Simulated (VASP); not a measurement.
# CaO (Fm-3m) in VASP: notebook, part 2 of 2

VASP 6.6.1.

## (4) Relaxation of cell and atoms, r2SCAN

POSCAR reads:

```
CaO
1.0
    0.0000000000      2.4535000000      2.4535000000
    2.4535000000      0.0000000000      2.4535000000
    2.4535000000      2.4535000000      0.0000000000
Ca O
1 1
Direct
    0.0000000000      0.0000000000      0.0000000000
    0.5000000000      0.5000000000      0.5000000000
```

INCAR.step1 reads:

```
PREC     = Accurate       # precision mode
ENCUT    = 600            # plane-wave cutoff, eV
ISMEAR   = 0              # smearing method
SIGMA    = 0.02           # smearing width, eV
LREAL    = False          # projectors in reciprocal space
LASPH    = True           # aspherical terms in the spheres
NELM     = 100            # most SCF steps
GGA      = PE             # functional
ALGO     = Normal         # electronic algorithm
EDIFF    = 1E-4           # SCF threshold, eV
LWAVE    = True           # write WAVECAR
LCHARG   = False          # write CHGCAR
```

INCAR.step2 reads:

```
PREC     = Accurate       # precision mode
ENCUT    = 600            # plane-wave cutoff, eV
EDIFF    = 1E-7           # SCF threshold, eV
ISMEAR   = 0              # smearing method
SIGMA    = 0.02           # smearing width, eV
LREAL    = False          # projectors in reciprocal space
LASPH    = True           # aspherical terms in the spheres
NELM     = 100            # most SCF steps
ALGO     = Normal         # electronic algorithm
ISIF     = 3              # what is computed and relaxed
LWAVE    = False          # write WAVECAR
LCHARG   = False          # write CHGCAR
METAGGA  = R2SCAN         # meta-GGA
LMIXTAU  = True         
IBRION   = 2              # ionic algorithm
NSW      = 100            # ionic steps
EDIFFG   = -0.002         # ionic threshold
ISTART   = 1
```

KPOINTS reads:

```
regular mesh
0
Gamma
  8 8 8
```

Potentials or basis: VASP PAW PBE potentials, release 64 (Ca_sv, O).

Launch:

```
cat potpaw_PBE.64/Ca_sv/POTCAR potpaw_PBE.64/O/POTCAR > POTCAR
cp INCAR.step1 INCAR
mpirun -np 1 vasp_std > vasp.out
cp INCAR.step2 INCAR
mpirun -np 1 vasp_std > vasp.out
```

OUTCAR:

```text
PREC = Accurate
   ENCUT = 600
   EDIFF = 1E-7
   ISMEAR = 0
   LREAL = False
   LASPH = True
   NELM = 100
   ISIF = 3
   METAGGA = R2SCAN
   IBRION = 2
   NSW = 100
   EDIFFG = -0.002
   ISTART = 1

 ion  position               nearest neighbor table
   1  0.000  0.000  0.000-   2 2.45   2 2.45   2 2.45   2 2.45   2 2.45   2 2.45
   2  0.500  0.500  0.500-   1 2.45   1 2.45   1 2.45   1 2.45   1 2.45   1 2.45

  LATTYP: Found a face centered cubic cell.
 ALAT       =     4.9070000000

  Lattice vectors:

 A1 = (   0.0000000000,   2.4535000000,   2.4535000000)
 A2 = (   2.4535000000,   0.0000000000,   2.4535000000)
 A3 = (   2.4535000000,   2.4535000000,   0.0000000000)

Analysis of symmetry for initial positions (statically):
=====================================================================
 Subroutine PRICEL returns:
 Original cell was already a primitive cell.

 Routine SETGRP: Setting up the symmetry group for a
 face centered cubic supercell.

 Subroutine GETGRP returns: Found 48 space group operations
 (whereof 48 operations were pure point group operations)
 out of a pool of 48 trial point group operations.

The static configuration has the point symmetry O_h .

Analysis of symmetry for dynamics (positions and initial velocities):
=====================================================================
 Subroutine PRICEL returns:
 Original cell was already a primitive cell.

 Routine SETGRP: Setting up the symmetry group for a
 face centered cubic supercell.

 Subroutine GETGRP returns: Found 48 space group operations
 (whereof 48 operations were pure point group operations)
 out of a pool of 48 trial point group operations.

The dynamic configuration has the point symmetry O_h .

 Subroutine INISYM returns: Found 48 space group operations
 (whereof 48 operations are pure point group operations),
 and found     1 'primitive' translations

----------------------------------------------------------------------------------------

                                     Primitive cell

  volume of cell :      29.5385

  direct lattice vectors                    reciprocal lattice vectors
     0.000000000  2.453500000  2.453500000    -0.203790503  0.203790503  0.203790503
     2.453500000  0.000000000  2.453500000     0.203790503 -0.203790503  0.203790503
     2.453500000  2.453500000  0.000000000     0.203790503  0.203790503 -0.203790503

  length of vectors
     3.469772975  3.469772975  3.469772975     0.352975506  0.352975506  0.352975506

  position of ions in fractional coordinates (direct lattice)
     0.000000000  0.000000000  0.000000000
     0.500000000  0.500000000  0.500000000

  ion indices of the primitive-cell ions
   primitive index   ion index
                 1           1
                 2           2

----------------------------------------------------------------------------------------

 KPOINTS: regular mesh

Automatic generation of k-mesh.
 Grid dimensions read from file:
 generate k-points for:    8    8    8

 Generating k-lattice:

  Cartesian coordinates                     Fractional coordinates (reciprocal lattice)
    -0.025473813  0.025473813  0.025473813     0.125000000  0.000000000  0.000000000
     0.025473813 -0.025473813  0.025473813     0.000000000  0.125000000  0.000000000
     0.025473813  0.025473813 -0.025473813     0.000000000  0.000000000  0.125000000

  Length of vectors
[... 50 lines left out ...]
   LNONCOLLINEAR =      F non collinear calculations
   LSORBIT =      F    spin-orbit coupling
   LASPH  =      T    aspherical Exc in radial PAW
   ENCUT  =  600.0 eV  44.10 Ry    6.64 a.u.   6.93  6.93  6.93*2*pi/ulx,y,z
   NELM   =    100;   NELMIN=  2; NELMDL=  0     # of ELM steps
   EDIFF  = 0.1E-06   stopping-criterion for ELM
   LREAL  =      F    real-space projection
   EDIFFG = -.2E-02   stopping-criterion for IOM
   NSW    =    100    number of steps for IOM
   IBRION =      2    ionic relax: 0-MD 1-quasi-New 2-CG
   NFREE  =      1    steps in history (QN), initial steepest desc. (CG)
   ISIF   =      3    stress and relaxation
   ISYM   =      2    0-nonsym 1-usesym 2-fastsym
   POTIM  = 0.5000    time-step for ionic-motion
   TEBEG  =    0.0;   TEEND  =   0.0 temperature during run
   PSTRESS=    0.0 pullay stress
   NELECT =      16.0000    total number of electrons
   NUPDOWN=      -1.0000    fix difference up-down
   EMIN   =  10.00;   EMAX   =-10.00  energy-range for DOS
   EFERMI =   0.00;   METHOD = LEGACY
   ISMEAR =     0;   SIGMA  =   0.02  broadening in eV -4-tet -1-fermi 0-gaus
   EFERMI_NEDOS =   21; number of points for ismear=-14 and -15
   IALGO  =     38    algorithm
   IMIX   =      4    mixing-type and parameters
     AMIX     =   0.40;   BMIX     =  1.00
     AMIX_MAG =   1.60;   BMIX_MAG =  1.00
  volume/ion in A,a.u.               =      14.77        99.67
  Fermi-wavevector in a.u.,A,eV,Ry     =   1.334501  2.521840 24.230504  1.780892
  Thomas-Fermi vector in A             =   2.463277
   LORBIT       =      0    0 simple, 1 ext, 2 COOP (PROOUT), +10 PAW based schemes
   METAGGA = R2SCAN    functional components
   LHFCALC =     F    Hartree Fock is set to
   AEXX    =    0.0000 exact exchange contribution
   IVDW    =     0    specifies the selected vdW correction
   LEPSILON=     F    determine dielectric tensor
   LRPA    =     F    only Hartree local field effects (RPA)
 conjugate gradient relaxation of ions
 non-spin polarized calculation
 Gauss-broadening in eV      SIGMA  =   0.02
  energy-cutoff  :      600.00
  volume of cell :       29.54
 maximum number of plane-waves:       995
   NGX = 13   NGY = 13   NGZ = 13

--------------------------------------- Ionic step        1  -------------------------------------------

 number of electron      16.0000005 magnetization

 Free energy of the ion-electron system (eV)
  ---------------------------------------------------
  ext. energy  EPLUGINS =         0.00000000
  ---------------------------------------------------
  free energy    TOTEN  =       -19.42400795 eV

  energy without entropy =      -19.42400795  energy(sigma->0) =      -19.42400795

------------------------ aborting loop because EDIFF is reached ----------------------------------------

  FORCE on cell =-STRESS in cart. coord.  units (eV):
  Direction    XX          YY          ZZ          XY          YZ          ZX
  --------------------------------------------------------------------------------------
  -------------------------------------------------------------------------------------
  Total       -1.1583443     -1.1583443     -1.1583443      0.0000000     -0.0000000      0.0000000
  in kB      -62.8289878    -62.8289878    -62.8289878      0.0000000     -0.0000000      0.0000000
  external PRESSURE =     -62.8289878 kB  Pullay stress =       0.0000000 kB
[... 59 lines left out ...]
--------------------------------------- Ionic step        3  -------------------------------------------

 number of electron      15.9999997 magnetization

 Free energy of the ion-electron system (eV)
  ---------------------------------------------------
  ext. energy  EPLUGINS =         0.00000000
  ---------------------------------------------------
  free energy    TOTEN  =       -19.46064674 eV

  energy without entropy =      -19.46064674  energy(sigma->0) =      -19.46064674

 E-fermi :   2.1072     XC(G=0): -11.0715

 val. band max:        2.0111011993   @ k =   0.0000   0.0000   0.0000
 cond. band min:       6.2009398416   @ k =   0.5000   0.5000   0.0000
 fundamental gap:      4.1898386422
 Fermi energy:         2.1071680527

 k-point     1 :       0.0000    0.0000    0.0000
  band No.  band energies     occupation
      1     -37.0462      2.00000
      2     -16.9385      2.00000
      3     -16.9385      2.00000
      4     -16.9385      2.00000
      5     -14.4620      2.00000
      6       2.0111      2.00000
      7       2.0111      2.00000
      8       2.0111      2.00000
      9       7.4357      0.00000
     10       8.8642      0.00000
     11       8.8642      0.00000
     12       8.8642      0.00000
[... 331 lines left out ...]
 k-point    24 :      -0.3750    0.2500    0.1250
  band No.  band energies     occupation
      1     -36.9294      2.00000
      2     -17.8941      2.00000
      3     -17.1730      2.00000
      4     -17.0620      2.00000
      5     -13.4878      2.00000
      6      -0.0129      2.00000
      7       0.8934      2.00000
      8       0.9596      2.00000
      9       9.3900      0.00000
     10       9.4787      0.00000
     11      11.4611      0.00000
     12      11.6797      0.00000

 [... further k-points ...]

------------------------ aborting loop because EDIFF is reached ----------------------------------------

  FORCE on cell =-STRESS in cart. coord.  units (eV):
  Direction    XX          YY          ZZ          XY          YZ          ZX
  --------------------------------------------------------------------------------------
  -------------------------------------------------------------------------------------
  Total        0.0021412      0.0021412      0.0021412     -0.0000000     -0.0000000      0.0000000
  in kB        0.1235337      0.1235337      0.1235337     -0.0000000     -0.0000000      0.0000000
  external PRESSURE =       0.1235337 kB  Pullay stress =       0.0000000 kB
[... 17 lines left out ...]
  FREE ENERGIE OF THE ION-ELECTRON SYSTEM (eV)
  ---------------------------------------------------
  free  energy   TOTEN  =       -19.4606467388 eV

  energy  without entropy=      -19.4606467388  energy(sigma->0) =      -19.46064674

 reached required accuracy - stopping structural energy minimisation
```

Run time: 82 s. Hardware: 1 thread of Intel Xeon 6975P-C (Granite Rapids), shared host; peak memory 0.18 GiB.

What came out:

* Free energy: -19.4606 eV
* Relaxed volume: 13.89 Å³/atom
* Relaxed cell: a = 3.399 Å, b = 3.399 Å, c = 3.399 Å, α = 60.00°, β = 60.00°, γ = 60.00°
* Space group after relaxing (to 0.1 Å): Fm-3m (No. 225)
* Energy gained by relaxing: 18.3 meV/atom
* Ionic steps: 3
* Pressure after relaxing: 0.0 GPa
* Band gap on the k mesh: 4.19 eV (least direct gap 4.56 eV)

Step by step:
```tsv
step	energy change (eV)	largest force (eV/Å)	pressure (GPa)	volume (Å³)
1	0.0000	0.0000	-6.28	29.54
2	-0.0310	0.0000	2.88	27.13
3	-0.0366	0.0000	0.01	27.77
```

Final structure:
```
Ca O
1.0
     0.00000    2.40354    2.40354
     2.40354    0.00000    2.40354
     2.40354    2.40354    0.00000
Ca O
1 1
Direct
  0.00000 0.00000 0.00000
  0.50000 0.50000 0.50000
```

Caveat: the PAW data sets were made with another functional, which shifts forces and pressure a little. A k mesh can miss the band edges.

## (5) The runs side by side

```csv
task,cell,k mesh,cutoff (eV),smearing,gap on the mesh (eV),pressure (GPa)
single point,"a = 3.470 Å, angles 60.0°, 2 atoms",6 × 6 × 6,520,gaussian 0.1 eV,4.19,-6.2
single point,"a = 3.391 Å, angles 60.0°, 2 atoms",8 × 8 × 8,520,gaussian 0.02 eV,4.19,1.0
relaxation of cell and atoms,"relaxed from a = 3.470 Å, angles 60.0°, 2 atoms",8 × 8 × 8,600,gaussian 0.02 eV,4.19,0.0
```

Alike in all rows: level r2SCAN; potentials or basis VASP PAW PBE potentials, release 64 (Ca_sv, O); no spin polarisation.

Caveats: the PAW data sets were made with another functional, which shifts forces and pressure a little; the cell stands under tension (at least some runs).

Total energies depend on the potentials used, so only differences within one code and one set of settings carry meaning.
